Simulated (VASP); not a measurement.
# Co (P6_3/mmc) in VASP: single point with PBEsol

Aim: the single point of Co with PBEsol.

Program: VASP 6.6.1. These are calculated values, not measurements. Logs are shortened: lines on timing, memory, paths and dates and some standing lists are left out, and cuts for length are marked.

## (1) The cell of the first run

It takes space group P6_3/mmc (No. 194, hexagonal). The conventional cell has a = 2.456 Å, b = 2.456 Å, c = 3.970 Å, α = 90.00°, β = 90.00°, γ = 120.00°. Co (site symmetry -6m2) has 12 Co at 2.44 to 2.46 Å within 3.2 Å.

## (2) Single point, PBEsol, collinear spin, ferromagnetic start

The input, INCAR:

```
ALGO     = Fast           # electronic algorithm
EDIFF    = 1E-7           # SCF threshold, eV
ENCUT    = 520            # plane-wave cutoff, eV
GGA      = PS             # functional
ISIF     = 2              # what is computed and relaxed
ISMEAR   = 0              # smearing method
ISPIN    = 2              # spin polarisation
LASPH    = True           # aspherical terms in the spheres
LCHARG   = False          # write CHGCAR
LMAXMIX  = 4              # l up to which the mixer works
LORBIT   = 11             # projections on sites
LREAL    = False          # projectors in reciprocal space
LWAVE    = False          # write WAVECAR
MAGMOM   = 1.77 1.77      # initial moments
NBANDS   = 20             # bands
NELM     = 150            # most SCF steps
PREC     = Accurate       # precision mode
SIGMA    = 0.1            # smearing width, eV
```

The input, KPOINTS:

```
k-points
0
Gamma
  18 18 10
```

The input, POSCAR:

```
Co
1.0
    2.4564076749      0.0000000000      0.0000000000
   -1.2282038375      2.1273114485      0.0000000000
    0.0000000000      0.0000000000      3.9696836648
Co
2
Direct
    0.3333333333      0.6666666667      0.2500000000
    0.6666666667      0.3333333333      0.7500000000
```

Potentials or basis: VASP PAW PBE potentials, release 64 (Co).

Command:

```sh
$ cat potpaw_PBE.64/Co/POTCAR > POTCAR
$ mpirun -np 1 vasp_std > vasp.out
```

OUTCAR:

```text
EDIFF = 1E-7
   ENCUT = 520
   GGA = PS
   ISIF = 2
   ISMEAR = 0
   ISPIN = 2
   LASPH = True
   LORBIT = 11
   LREAL = False
   NELM = 150
   PREC = Accurate

 ion  position               nearest neighbor table
   1  0.333  0.667  0.250-   2 2.44   2 2.44   2 2.44   2 2.44   2 2.44   2 2.44
   2  0.667  0.333  0.750-   1 2.44   1 2.44   1 2.44   1 2.44   1 2.44   1 2.44

  LATTYP: Found a hexagonal cell.
 ALAT       =     2.4564076749
 C/A-ratio  =     1.6160524596

  Lattice vectors:

 A1 = (   2.4564076749,   0.0000000000,   0.0000000000)
 A2 = (  -1.2282038375,   2.1273114485,   0.0000000000)
 A3 = (   0.0000000000,   0.0000000000,   3.9696836648)

Analysis of symmetry for initial positions (statically):
=====================================================================
 Subroutine PRICEL returns:
 Original cell was already a primitive cell.

 Routine SETGRP: Setting up the symmetry group for a
 hexagonal supercell.

 Subroutine GETGRP returns: Found 24 space group operations
 (whereof 12 operations were pure point group operations)
 out of a pool of 24 trial point group operations.

The static configuration has the point symmetry D_3d.
 The point group associated with its full space group is D_6h.

Analysis of symmetry for dynamics (positions and initial velocities):
=====================================================================
 Subroutine PRICEL returns:
 Original cell was already a primitive cell.

 Routine SETGRP: Setting up the symmetry group for a
 hexagonal supercell.

 Subroutine GETGRP returns: Found 24 space group operations
 (whereof 12 operations were pure point group operations)
 out of a pool of 24 trial point group operations.

The dynamic configuration has the point symmetry D_3d.
 The point group associated with its full space group is D_6h.

Analysis of structural, dynamic, and magnetic symmetry:
=====================================================================
 Subroutine PRICEL returns:
 Original cell was already a primitive cell.

 Routine SETGRP: Setting up the symmetry group for a
 hexagonal supercell.

 Subroutine GETGRP returns: Found 24 space group operations
 (whereof 12 operations were pure point group operations)
 out of a pool of 24 trial point group operations.

The overall configuration has the point symmetry D_3d.
 The point group associated with its full space group is D_6h.

 Subroutine INISYM returns: Found 24 space group operations
 (whereof 12 operations are pure point group operations),
 and found     1 'primitive' translations

----------------------------------------------------------------------------------------

                                     Primitive cell

  volume of cell :      20.7438

  direct lattice vectors                    reciprocal lattice vectors
     2.456407675  0.000000000  0.000000000     0.407098549  0.235038457  0.000000000
    -1.228203837  2.127311448  0.000000000     0.000000000  0.470076914  0.000000000
     0.000000000  0.000000000  3.969683665     0.000000000  0.000000000  0.251909241

  length of vectors
     2.456407675  2.456407675  3.969683665     0.470076914  0.470076914  0.251909241

  position of ions in fractional coordinates (direct lattice)
     0.333333333  0.666666667  0.250000000
     0.666666667  0.333333333  0.750000000

  ion indices of the primitive-cell ions
   primitive index   ion index
                 1           1
                 2           2

----------------------------------------------------------------------------------------

 KPOINTS: k-points

Automatic generation of k-mesh.
 Grid dimensions read from file:
 generate k-points for:   18   18   10

 Generating k-lattice:

  Cartesian coordinates                     Fractional coordinates (reciprocal lattice)
     0.022616586  0.013057692  0.000000000     0.055555556  0.000000000  0.000000000
     0.000000000  0.026115384  0.000000000     0.000000000  0.055555556  0.000000000
     0.000000000  0.000000000  0.025190924     0.000000000  0.000000000  0.100000000

  Length of vectors
     0.026115384  0.026115384  0.025190924

  Shift w.r.t. Gamma in fractional coordinates (k-lattice)
     0.000000000  0.000000000  0.000000000

 Subroutine IBZKPT returns following result:
 ===========================================

 Found    222 irreducible k-points:

 Following reciprocal coordinates:
            Coordinates               Weight
  0.000000  0.000000  0.000000      1.000000
  0.055556  0.000000  0.000000      6.000000
  0.111111  0.000000  0.000000      6.000000
  0.166667  0.000000  0.000000      6.000000
  0.222222  0.000000  0.000000      6.000000
  0.277778  0.000000  0.000000      6.000000
[... 16 lines left out ...]
  0.333333  0.111111  0.000000     12.000000
  0.388889  0.111111  0.000000     12.000000
 [... further k-points ...]
   k-points           NKPTS =    222   k-points in BZ     NKDIM =    222   number of bands    NBANDS=     20
   number of dos      NEDOS =    301   number of ions     NIONS =      2
   total plane-waves  NPLWV =   9720
   dimension x,y,z NGX =    18 NGY =   18 NGZ =   30
   dimension x,y,z NGXF=    36 NGYF=   36 NGZF=   60
   ions per type =               2
   NGX,Y,Z   is equivalent  to a cutoff of  12.18, 12.18, 12.56 a.u.
   NGXF,Y,Z  is equivalent  to a cutoff of  24.36, 24.36, 25.13 a.u.
 SYSTEM =  unknown system
   PREC   = accura    normal or accurate (medium, high low for compatibility)
   ISTART =      0    job   : 0-new  1-cont  2-samecut
   ICHARG =      2    charge: 1-file 2-atom 10-const
   ISPIN  =      2    spin polarized calculation?
   LNONCOLLINEAR =      F non collinear calculations
   LSORBIT =      F    spin-orbit coupling
   LASPH  =      T    aspherical Exc in radial PAW
   ENCUT  =  520.0 eV  38.22 Ry    6.18 a.u.   4.57  4.57  7.38*2*pi/ulx,y,z
   NELM   =    150;   NELMIN=  2; NELMDL= -5     # of ELM steps
   EDIFF  = 0.1E-06   stopping-criterion for ELM
   LREAL  =      F    real-space projection
   EDIFFG = 0.1E-05   stopping-criterion for IOM
   NSW    =      0    number of steps for IOM
   IBRION =     -1    ionic relax: 0-MD 1-quasi-New 2-CG
   NFREE  =      0    steps in history (QN), initial steepest desc. (CG)
   ISIF   =      2    stress and relaxation
   ISYM   =      2    0-nonsym 1-usesym 2-fastsym
   POTIM  = 0.5000    time-step for ionic-motion
   TEBEG  =    0.0;   TEEND  =   0.0 temperature during run
   PSTRESS=    0.0 pullay stress
   NELECT =      18.0000    total number of electrons
   NUPDOWN=      -1.0000    fix difference up-down
   EMIN   =  10.00;   EMAX   =-10.00  energy-range for DOS
   EFERMI =   0.00;   METHOD = LEGACY
   ISMEAR =     0;   SIGMA  =   0.10  broadening in eV -4-tet -1-fermi 0-gaus
   EFERMI_NEDOS =   21; number of points for ismear=-14 and -15
   IALGO  =     68    algorithm
   IMIX   =      4    mixing-type and parameters
     AMIX     =   0.40;   BMIX     =  1.00
     AMIX_MAG =   1.60;   BMIX_MAG =  1.00
  volume/ion in A,a.u.               =      10.37        69.99
  Fermi-wavevector in a.u.,A,eV,Ry     =   1.561480  2.950770 33.174009  2.438221
  Thomas-Fermi vector in A             =   2.664539
   LORBIT       =     11    0 simple, 1 ext, 2 COOP (PROOUT), +10 PAW based schemes
   GGA     = PS    functional components
   LHFCALC =     F    Hartree Fock is set to
   AEXX    =    0.0000 exact exchange contribution
   IVDW    =     0    specifies the selected vdW correction
   LEPSILON=     F    determine dielectric tensor
   LRPA    =     F    only Hartree local field effects (RPA)
 spin polarized calculation
 RMM-DIIS sequential band-by-band and
 Gauss-broadening in eV      SIGMA  =   0.10
  energy-cutoff  :      520.00
  volume of cell :       20.74
 maximum number of plane-waves:       576
   NGX =  9   NGY =  9   NGZ = 15

 number of electron      17.9999973 magnetization       3.1368051

 Free energy of the ion-electron system (eV)
  ---------------------------------------------------
  ext. energy  EPLUGINS =         0.00000000
  ---------------------------------------------------
  free energy    TOTEN  =       -15.47836988 eV

  energy without entropy =      -15.46982062  energy(sigma->0) =      -15.47409525

 E-fermi :  10.7128     XC(G=0): -13.8472

 val. band max:       10.7119427468   @ k =   0.2222   0.1667   0.4000
 cond. band min:      10.7140652068   @ k =   0.2222   0.2222   0.4000
 fundamental gap:      0.0021224600
 Fermi energy:        10.7128077702

 spin component 1

 k-point     1 :       0.0000    0.0000    0.0000
  band No.  band energies     occupation
      1       1.4823      1.00000
      2       5.3627      1.00000
      3       8.0708      1.00000
      4       8.0903      1.00000
      5       8.0903      1.00000
      6       8.4301      1.00000
[... 12 lines left out ...]
     19      37.3326      0.00000
     20      37.3326      0.00000

 k-point     2 :       0.0556    0.0000    0.0000
  band No.  band energies     occupation
      1       1.5947      1.00000
      2       5.4323      1.00000
      3       7.9248      1.00000
      4       8.1449      1.00000
      5       8.2202      1.00000
      6       8.4029      1.00000
[... 12 lines left out ...]
     19      38.7725      0.00000
     20      39.6355      0.00000
[... 465 lines left out ...]
      3       6.2899      1.00000
      4       7.4273      1.00000
      5       7.8724      1.00000
      6       8.2726      1.00000
[... 12 lines left out ...]
     19      34.3447      0.00000
     20      36.5645      0.00000

 k-point    24 :       0.3889    0.1111    0.0000
  band No.  band energies     occupation
      1       5.8572      1.00000
      2       6.0337      1.00000
      3       6.1581      1.00000
      4       7.6887      1.00000
      5       7.8542      1.00000
      6       8.1638      1.00000
[... 12 lines left out ...]
     19      33.9560      0.00000
     20      36.3738      0.00000

 [... further k-points ...]

 spin component 2

 k-point     1 :       0.0000    0.0000    0.0000
  band No.  band energies     occupation
      1       1.5459      1.00000
      2       6.2954      1.00000
      3       9.6480      1.00000
      4       9.6680      1.00000
      5       9.6680      1.00000
      6      10.0611      1.00000
[... 12 lines left out ...]
     19      37.6781      0.00000
     20      37.6781      0.00000

 k-point     2 :       0.0556    0.0000    0.0000
  band No.  band energies     occupation
      1       1.6588      1.00000
      2       6.3733      1.00000
      3       9.4762      1.00000
      4       9.7275      1.00000
      5       9.8158      1.00000
      6      10.0262      1.00000
[... 12 lines left out ...]
     19      39.1200      0.00000
     20      39.7288      0.00000
[... 465 lines left out ...]
      3       7.4655      1.00000
      4       8.4112      1.00000
      5       9.4010      1.00000
      6       9.7622      1.00000
[... 12 lines left out ...]
     19      34.6986      0.00000
     20      36.9661      0.00000

 k-point    24 :       0.3889    0.1111    0.0000
  band No.  band energies     occupation
      1       6.6339      1.00000
      2       7.2045      1.00000
      3       7.3484      1.00000
      4       8.5052      1.00000
      5       9.3907      1.00000
      6       9.6204      1.00000
[... 12 lines left out ...]
     19      34.3026      0.00000
     20      36.7828      0.00000

 [... further k-points ...]

------------------------ aborting loop because EDIFF is reached ----------------------------------------

  FORCE on cell =-STRESS in cart. coord.  units (eV):
  Direction    XX          YY          ZZ          XY          YZ          ZX
  --------------------------------------------------------------------------------------
  -------------------------------------------------------------------------------------
  Total       -0.1057486     -0.1057486     -0.1261865      0.0000000      0.0000000      0.0000000
  in kB       -8.1676618     -8.1676618     -9.7462193      0.0000000      0.0000000      0.0000000
  external PRESSURE =      -8.6938477 kB  Pullay stress =       0.0000000 kB

 VOLUME and BASIS-vectors are now :
 -----------------------------------------------------------------------------
  energy-cutoff  :      520.00
  volume of cell :       20.74
      direct lattice vectors                 reciprocal lattice vectors
     2.456407675  0.000000000  0.000000000     0.407098549  0.235038457  0.000000000
    -1.228203837  2.127311448  0.000000000     0.000000000  0.470076914  0.000000000
     0.000000000  0.000000000  3.969683665     0.000000000  0.000000000  0.251909241

 POSITION                                       TOTAL-FORCE (eV/Angst)
 -----------------------------------------------------------------------------------
     -0.00000      1.41821      0.99242         0.000000     -0.000000      0.000000
      1.22820      0.70910      2.97726        -0.000000      0.000000      0.000000
 -----------------------------------------------------------------------------------
    total drift:                               -0.000000      0.000000     -0.000000

  FREE ENERGIE OF THE ION-ELECTRON SYSTEM (eV)
  ---------------------------------------------------
  free  energy   TOTEN  =       -15.4783698769 eV

  energy  without entropy=      -15.4698206175  energy(sigma->0) =      -15.47409525

 total charge

# of ion       s       p       d       tot
------------------------------------------
    1        0.508   0.565   7.290   8.363
    2        0.508   0.565   7.290   8.363
--------------------------------------------------
tot          1.016   1.130  14.580  16.726

 magnetization (x)

# of ion       s       p       d       tot
------------------------------------------
    1       -0.015  -0.053   1.644   1.576
    2       -0.015  -0.053   1.644   1.576
--------------------------------------------------
tot         -0.031  -0.105   3.288   3.152
```

Run time: 3 min. Hardware: 1 thread of Oxide Virtual Turin-like, shared host; peak memory 0.2 GiB.

What came out:

```yaml
Free_energy: -15.4784 eV
Pressure: -0.9 GPa
Net_moment: 3.14 μB per cell
Site_moments: Co +1.58 μB
Valence_electrons_inside_the_program's_atomic_spheres: Co 8.36
```

Stress tensor (GPa, compression positive):
```
-0.82  0.00  0.00
 0.00 -0.82  0.00
 0.00  0.00 -0.97
```

Levels at points of the mesh, in eV from the Fermi level:
Spin up:
```
           k point  band 7  band 8  band 9  band 10  band 11  band 12  band 13  band 14
(0.00, 0.00, 0.00)   -2.28   -1.91   -1.91    -0.72    -0.72    -0.14     6.77    22.30
(0.50, 0.00, 0.00)   -2.19   -0.58   -0.47    -0.42     1.44     3.54    10.02    10.72
(0.00, 0.00, 0.50)   -2.70   -2.70   -1.05    -1.05    -1.05    -1.05    15.53    15.53
(0.50, 0.00, 0.50)   -1.00   -1.00   -0.48    -0.48     1.64     1.64     7.66     7.66
```
Spin down:
```tsv
k point	band 4	band 5	band 6	band 7	band 8	band 9	band 10	band 11
(0.00, 0.00, 0.00)	-1.04	-1.04	-0.65	-0.65	-0.21	-0.21	-0.12	1.10
(0.50, 0.00, 0.00)	-1.93	-1.22	-1.11	-0.67	1.24	1.38	1.42	2.68
(0.00, 0.00, 0.50)	-1.64	-1.12	-1.12	-1.12	-1.12	0.74	0.74	0.74
(0.50, 0.00, 0.50)	-2.54	-0.09	-0.09	0.26	0.26	1.35	1.35	2.32
```

Caveat: the PAW data sets were made with another functional, which shifts forces and pressure a little.
